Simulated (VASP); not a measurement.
# SnSe2 (P-3m1) in VASP: notebook

The runs below take SnSe2 through single point, with PBE.

All numbers are computed with VASP 6.6.1; they aren't measurements. Logs are shortened: lines on timing, memory, paths and dates and some standing lists are left out, and cuts for length are marked.

## (1) The cell of the first run

The structure is trigonal, space group P-3m1 (No. 164). Conventional cell: a = 3.825 Å, b = 3.825 Å, c = 6.227 Å, α = 90.00°, β = 90.00°, γ = 120.00°. Within 3.6 Å of Sn (site symmetry -3m) lie 6 Se at 2.71 Å. Se (site symmetry 3m) has 3 Sn at 2.71 Å within 3.6 Å.

## (2) Single point, PBE

The input, INCAR:

```
SYSTEM = SnSe2
PREC = Accurate
ENCUT = 500
EDIFF = 1E-6
ISMEAR = 0
SIGMA = 0.01
LREAL = .FALSE.
LASPH = .TRUE.
NELM = 120
ALGO = Normal
ISIF = 2
LWAVE = .FALSE.
LCHARG = .FALSE.
GGA = PE
NBANDS = 20
GGA_COMPAT = .FALSE.
```

The input, KPOINTS:

```
Automatic mesh
0
G
  6 6 4
  0 0 0
```

The input, POSCAR:

```
SnSe2
1.0
    3.8251638350      0.0000000000      0.0000000000
   -1.9125819175      3.3126890547      0.0000000000
    0.0000000000      0.0000000000      6.2270561801
Sn Se
1 2
Direct
    0.0000000000      0.0000000000      0.0000000000
    0.3333333333      0.6666666667      0.2530760414
    0.6666666667      0.3333333333      0.7469239586
```

Potentials or basis: VASP PAW PBE potentials, release 64 (Sn_d, Se).

Launch:

```
> cat potpaw_PBE.64/Sn_d/POTCAR potpaw_PBE.64/Se/POTCAR > POTCAR
> mpirun -np 1 vasp_std > vasp.out
```

OUTCAR:

```text
SYSTEM = SnSe2
   PREC = Accurate
   ENCUT = 500
   EDIFF = 1E-6
   ISMEAR = 0
   LREAL = .FALSE.
   LASPH = .TRUE.
   NELM = 120
   ISIF = 2
   GGA = PE

 ion  position               nearest neighbor table
   1  0.000  0.000  0.000-   2 2.71   3 2.71   2 2.71   3 2.71   3 2.71   2 2.71
   2  0.333  0.667  0.253-   1 2.71   1 2.71   1 2.71
   3  0.667  0.333  0.747-   1 2.71   1 2.71   1 2.71

  LATTYP: Found a hexagonal cell.
 ALAT       =     3.8251638350
 C/A-ratio  =     1.6279188157

  Lattice vectors:

 A1 = (   3.8251638350,   0.0000000000,   0.0000000000)
 A2 = (  -1.9125819175,   3.3126890547,   0.0000000000)
 A3 = (   0.0000000000,   0.0000000000,   6.2270561801)

Analysis of symmetry for initial positions (statically):
=====================================================================
 Subroutine PRICEL returns:
 Original cell was already a primitive cell.

 Routine SETGRP: Setting up the symmetry group for a
 hexagonal supercell.

 Subroutine GETGRP returns: Found 12 space group operations
 (whereof 12 operations were pure point group operations)
 out of a pool of 24 trial point group operations.

The static configuration has the point symmetry D_3d.

Analysis of symmetry for dynamics (positions and initial velocities):
=====================================================================
 Subroutine PRICEL returns:
 Original cell was already a primitive cell.

 Routine SETGRP: Setting up the symmetry group for a
 hexagonal supercell.

 Subroutine GETGRP returns: Found 12 space group operations
 (whereof 12 operations were pure point group operations)
 out of a pool of 24 trial point group operations.

The dynamic configuration has the point symmetry D_3d.

 Subroutine INISYM returns: Found 12 space group operations
 (whereof 12 operations are pure point group operations),
 and found     1 'primitive' translations

----------------------------------------------------------------------------------------

                                     Primitive cell

  volume of cell :      78.9066

  direct lattice vectors                    reciprocal lattice vectors
     3.825163835  0.000000000  0.000000000     0.261426711  0.150934782  0.000000000
    -1.912581918  3.312689055  0.000000000     0.000000000  0.301869564  0.000000000
     0.000000000  0.000000000  6.227056180     0.000000000  0.000000000  0.160589526

  length of vectors
     3.825163835  3.825163835  6.227056180     0.301869564  0.301869564  0.160589526

  position of ions in fractional coordinates (direct lattice)
     0.000000000  0.000000000  0.000000000
     0.333333333  0.666666667  0.253076041
     0.666666667  0.333333333  0.746923959

  ion indices of the primitive-cell ions
   primitive index   ion index
                 1           1
                 2           2
                 3           3

----------------------------------------------------------------------------------------

 KPOINTS: Automatic mesh

Automatic generation of k-mesh.
 Grid dimensions read from file:
 generate k-points for:    6    6    4

 Generating k-lattice:

  Cartesian coordinates                     Fractional coordinates (reciprocal lattice)
     0.043571118  0.025155797  0.000000000     0.166666667 -0.000000000  0.000000000
     0.000000000  0.050311594  0.000000000     0.000000000  0.166666667  0.000000000
     0.000000000  0.000000000  0.040147381     0.000000000  0.000000000  0.250000000

  Length of vectors
     0.050311594  0.050311594  0.040147381

  Shift w.r.t. Gamma in fractional coordinates (k-lattice)
     0.000000000  0.000000000  0.000000000

 Subroutine IBZKPT returns following result:
 ===========================================

 Found     24 irreducible k-points:

 Following reciprocal coordinates:
            Coordinates               Weight
  0.000000  0.000000  0.000000      1.000000
  0.166667  0.000000  0.000000      6.000000
  0.333333 -0.000000  0.000000      6.000000
  0.500000 -0.000000  0.000000      3.000000
  0.166667  0.166667  0.000000      6.000000
  0.333333  0.166667  0.000000     12.000000
[... 16 lines left out ...]
  0.333333  0.166667  0.500000     12.000000
  0.333333  0.333333  0.500000      2.000000
   k-points           NKPTS =     24   k-points in BZ     NKDIM =     24   number of bands    NBANDS=     20
   number of dos      NEDOS =    301   number of ions     NIONS =      3
   total plane-waves  NPLWV =  37632
   dimension x,y,z NGX =    28 NGY =   28 NGZ =   48
   dimension x,y,z NGXF=    56 NGYF=   56 NGZF=   96
   ions per type =               1   2
   NGX,Y,Z   is equivalent  to a cutoff of  12.17, 12.17, 12.81 a.u.
   NGXF,Y,Z  is equivalent  to a cutoff of  24.34, 24.34, 25.63 a.u.
 SYSTEM =  SnSe2
   PREC   = accura    normal or accurate (medium, high low for compatibility)
   ISTART =      0    job   : 0-new  1-cont  2-samecut
   ICHARG =      2    charge: 1-file 2-atom 10-const
   ISPIN  =      1    spin polarized calculation?
   LNONCOLLINEAR =      F non collinear calculations
   LSORBIT =      F    spin-orbit coupling
   LASPH  =      T    aspherical Exc in radial PAW
   ENCUT  =  500.0 eV  36.75 Ry    6.06 a.u.   6.97  6.97 11.35*2*pi/ulx,y,z
   NELM   =    120;   NELMIN=  2; NELMDL= -5     # of ELM steps
   EDIFF  = 0.1E-05   stopping-criterion for ELM
   LREAL  =      F    real-space projection
   EDIFFG = 0.1E-04   stopping-criterion for IOM
   NSW    =      0    number of steps for IOM
   IBRION =     -1    ionic relax: 0-MD 1-quasi-New 2-CG
   NFREE  =      0    steps in history (QN), initial steepest desc. (CG)
   ISIF   =      2    stress and relaxation
   ISYM   =      2    0-nonsym 1-usesym 2-fastsym
   POTIM  = 0.5000    time-step for ionic-motion
   TEBEG  =    0.0;   TEEND  =   0.0 temperature during run
   PSTRESS=    0.0 pullay stress
   NELECT =      26.0000    total number of electrons
   NUPDOWN=      -1.0000    fix difference up-down
   EMIN   =  10.00;   EMAX   =-10.00  energy-range for DOS
   EFERMI =   0.00;   METHOD = LEGACY
   ISMEAR =     0;   SIGMA  =   0.01  broadening in eV -4-tet -1-fermi 0-gaus
   EFERMI_NEDOS =   21; number of points for ismear=-14 and -15
   IALGO  =     38    algorithm
   IMIX   =      4    mixing-type and parameters
     AMIX     =   0.40;   BMIX     =  1.00
     AMIX_MAG =   1.60;   BMIX_MAG =  1.00
  volume/ion in A,a.u.               =      26.30       177.50
  Fermi-wavevector in a.u.,A,eV,Ry     =   1.130737  2.136782 17.395936  1.278565
  Thomas-Fermi vector in A             =   2.267434
   LORBIT       =      0    0 simple, 1 ext, 2 COOP (PROOUT), +10 PAW based schemes
   GGA     = PE    functional components
   LHFCALC =     F    Hartree Fock is set to
   AEXX    =    0.0000 exact exchange contribution
   IVDW    =     0    specifies the selected vdW correction
   LEPSILON=     F    determine dielectric tensor
   LRPA    =     F    only Hartree local field effects (RPA)
 non-spin polarized calculation
 Gauss-broadening in eV      SIGMA  =   0.01
  energy-cutoff  :      500.00
  volume of cell :       78.91
 maximum number of plane-waves:      2020
   NGX = 13   NGY = 13   NGZ = 23

 number of electron      26.0000000 magnetization

 Free energy of the ion-electron system (eV)
  ---------------------------------------------------
  ext. energy  EPLUGINS =         0.00000000
  ---------------------------------------------------
  free energy    TOTEN  =       -11.81276191 eV

  energy without entropy =      -11.81276191  energy(sigma->0) =      -11.81276191

 E-fermi :   3.9479     XC(G=0):  -9.3733

 val. band max:        3.8921737747   @ k =   0.1667   0.0000   0.0000
 cond. band min:       4.6789689726   @ k =   0.5000  -0.0000   0.5000
 fundamental gap:      0.7867951979
 Fermi energy:         3.9478595294

 k-point     1 :       0.0000    0.0000    0.0000
  band No.  band energies     occupation
      1     -17.2886      2.00000
      2     -17.2886      2.00000
      3     -17.2529      2.00000
      4     -17.2408      2.00000
      5     -17.2408      2.00000
      6      -9.8292      2.00000
[... 12 lines left out ...]
     19      12.9311      0.00000
     20      12.9311      0.00000

 k-point     2 :       0.1667    0.0000    0.0000
  band No.  band energies     occupation
      1     -17.3000      2.00000
      2     -17.2798      2.00000
      3     -17.2488      2.00000
      4     -17.2436      2.00000
      5     -17.2392      2.00000
      6      -9.5637      2.00000
[... 12 lines left out ...]
     19      12.1865      0.00000
     20      13.2082      0.00000

 k-point     3 :       0.3333   -0.0000    0.0000
  band No.  band energies     occupation
      1     -17.3263      2.00000
      2     -17.2694      2.00000
      3     -17.2585      2.00000
      4     -17.2287      2.00000
      5     -17.2275      2.00000
      6      -8.8593      2.00000
[... 12 lines left out ...]
     19      12.9447      0.00000
     20      13.7017      0.00000

 k-point     4 :       0.5000   -0.0000    0.0000
  band No.  band energies     occupation
      1     -17.3402      2.00000
      2     -17.2679      2.00000
      3     -17.2632      2.00000
      4     -17.2198      2.00000
      5     -17.2189      2.00000
      6      -8.2565      2.00000
[... 12 lines left out ...]
     19      13.8497      0.00000
     20      14.5455      0.00000

 k-point     5 :       0.1667    0.1667    0.0000
  band No.  band energies     occupation
      1     -17.3133      2.00000
      2     -17.2771      2.00000
      3     -17.2514      2.00000
      4     -17.2418      2.00000
      5     -17.2273      2.00000
      6      -9.0728      2.00000
[... 12 lines left out ...]
     19      10.9925      0.00000
     20      14.0411      0.00000

 k-point     6 :       0.3333    0.1667    0.0000
  band No.  band energies     occupation
      1     -17.3263      2.00000
      2     -17.2792      2.00000
      3     -17.2551      2.00000
      4     -17.2307      2.00000
      5     -17.2191      2.00000
      6      -8.3256      2.00000
[... 12 lines left out ...]
     19      12.5382      0.00000
     20      13.9431      0.00000

 k-point     7 :       0.3333    0.3333    0.0000
  band No.  band energies     occupation
      1     -17.3045      2.00000
      2     -17.3045      2.00000
      3     -17.2396      2.00000
      4     -17.2396      2.00000
      5     -17.2223      2.00000
      6      -7.8307      2.00000
[... 12 lines left out ...]
     19      12.4562      0.00000
     20      12.4562      0.00000
[... 277 lines left out ...]
 k-point    20 :       0.3333   -0.0000    0.5000
  band No.  band energies     occupation
      1     -17.3265      2.00000
      2     -17.2694      2.00000
      3     -17.2586      2.00000
      4     -17.2287      2.00000
      5     -17.2274      2.00000
      6      -8.7091      2.00000
[... 12 lines left out ...]
     19      13.5800      0.00000
     20      13.7842      0.00000

 k-point    21 :       0.5000   -0.0000    0.5000
  band No.  band energies     occupation
      1     -17.3404      2.00000
      2     -17.2679      2.00000
      3     -17.2632      2.00000
      4     -17.2198      2.00000
      5     -17.2188      2.00000
      6      -8.1590      2.00000
[... 12 lines left out ...]
     19      13.5380      0.00000
     20      14.5504      0.00000

 k-point    22 :       0.1667    0.1667    0.5000
  band No.  band energies     occupation
      1     -17.3134      2.00000
      2     -17.2771      2.00000
      3     -17.2515      2.00000
      4     -17.2418      2.00000
      5     -17.2272      2.00000
      6      -8.9122      2.00000
[... 12 lines left out ...]
     19      11.9646      0.00000
     20      13.0871      0.00000

 k-point    23 :       0.3333    0.1667    0.5000
  band No.  band energies     occupation
      1     -17.3265      2.00000
      2     -17.2792      2.00000
      3     -17.2551      2.00000
      4     -17.2307      2.00000
      5     -17.2191      2.00000
      6      -8.2183      2.00000
[... 12 lines left out ...]
     19      12.3261      0.00000
     20      13.6801      0.00000

 k-point    24 :       0.3333    0.3333    0.5000
  band No.  band energies     occupation
      1     -17.3046      2.00000
      2     -17.3046      2.00000
      3     -17.2396      2.00000
      4     -17.2396      2.00000
      5     -17.2222      2.00000
      6      -7.8183      2.00000
[... 12 lines left out ...]
     19      13.0858      0.00000
     20      13.0956      0.00000

------------------------ aborting loop because EDIFF is reached ----------------------------------------

  FORCE on cell =-STRESS in cart. coord.  units (eV):
  Direction    XX          YY          ZZ          XY          YZ          ZX
  --------------------------------------------------------------------------------------
  -------------------------------------------------------------------------------------
  Total        1.4803710      1.4803710      1.4813810      0.0000000      0.0000000     -0.0000000
  in kB       30.0585238     30.0585238     30.0790326      0.0000000      0.0000000     -0.0000000
  external PRESSURE =      30.0653601 kB  Pullay stress =       0.0000000 kB

 VOLUME and BASIS-vectors are now :
 -----------------------------------------------------------------------------
  energy-cutoff  :      500.00
  volume of cell :       78.91
      direct lattice vectors                 reciprocal lattice vectors
     3.825163835  0.000000000  0.000000000     0.261426711  0.150934782  0.000000000
    -1.912581918  3.312689055  0.000000000     0.000000000  0.301869564  0.000000000
     0.000000000  0.000000000  6.227056180     0.000000000  0.000000000  0.160589526

 POSITION                                       TOTAL-FORCE (eV/Angst)
 -----------------------------------------------------------------------------------
      0.00000      0.00000      0.00000         0.000000      0.000000      0.000000
     -0.00000      2.20846      1.57592        -0.000000     -0.000000      0.261801
      1.91258      1.10423      4.65114         0.000000      0.000000     -0.261801
 -----------------------------------------------------------------------------------
    total drift:                                0.000000     -0.000000      0.000000

  FREE ENERGIE OF THE ION-ELECTRON SYSTEM (eV)
  ---------------------------------------------------
  free  energy   TOTEN  =       -11.8127619063 eV

  energy  without entropy=      -11.8127619063  energy(sigma->0) =      -11.81276191
```

It took 30 s on 1 thread of Intel Xeon (Emerald Rapids), shared host; peak memory 0.2 GiB.

Results:

```yaml
Free_energy: -11.8128 eV
Pressure: 3.0 GPa
Largest_force: 0.262 eV/Å
Band_gap_on_the_k_mesh: 0.79 eV (least direct gap 1.12 eV)
```

Forces in eV/Å, atoms in the order of the input:
```
Sn   0.000  0.000  0.000
Se   0.000  0.000  0.262
Se   0.000  0.000 -0.262
```

Caveat: the cell stands under pressure; semilocal functionals underestimate gaps, and a narrow one can read as zero; spin-orbit coupling is left out, which moves the levels of the heavy elements; this functional lacks dispersion, which binds layers or chains, so the pressure and a relaxed spacing across them are unreliable. A k mesh can miss the band edges.

## (3) Single point, PBE

The input, INCAR:

```
PREC = Accurate
ENCUT = 500
EDIFF = 1E-6
ISMEAR = 0
SIGMA = 0.01
LREAL = False
LASPH = True
NELM = 120
ALGO = Normal
ISIF = 2
LWAVE = False
LCHARG = False
GGA = PE
NBANDS = 20
GGA_COMPAT = False
```

The input, KPOINTS:

```
Automatic mesh
0
Gamma
  6 6 4
```

POSCAR is that of step 2.

Potentials or basis: VASP PAW PBE potentials, release 64 (Sn_d, Se).

Launch:

```
> cat potpaw_PBE.64/Sn_d/POTCAR potpaw_PBE.64/Se/POTCAR > POTCAR
> mpirun -np 1 vasp_std > vasp.out
```

Wall time 23 s (1 thread of Intel Xeon (Emerald Rapids), shared host); peak memory 0.2 GiB.

It converged, with:

```yaml
Free_energy: -11.8128 eV
Pressure: 3.0 GPa
Largest_force: 0.262 eV/Å
Band_gap_on_the_k_mesh: 0.79 eV (least direct gap 1.12 eV)
```

Forces on the atoms (eV/Å):
```
Sn   0.000  0.000  0.000
Se   0.000  0.000  0.262
Se   0.000  0.000 -0.262
```

Levels at points of the mesh, in eV from the valence-band top:
```tsv
k point	band 10	band 11	band 12	band 13	band 14	band 15	band 16	band 17
(0.00, 0.00, 0.00)	-0.52	-0.25	-0.25	-0.07	1.05	3.11	4.70	4.70
(0.50, 0.00, 0.00)	-2.84	-2.42	-1.20	-0.22	1.20	3.80	5.37	5.43
(0.00, 0.00, 0.50)	-0.61	-0.61	-0.09	-0.09	2.49	3.03	4.44	4.44
(0.50, 0.00, 0.50)	-2.25	-1.94	-0.78	-0.61	0.79	4.21	4.77	5.84
```

Caveat: the cell stands under pressure; semilocal functionals underestimate gaps, and a narrow one can read as zero; spin-orbit coupling is left out, which moves the levels of the heavy elements; this functional lacks dispersion, which binds layers or chains, so the pressure and a relaxed spacing across them are unreliable. A k mesh can miss the band edges.
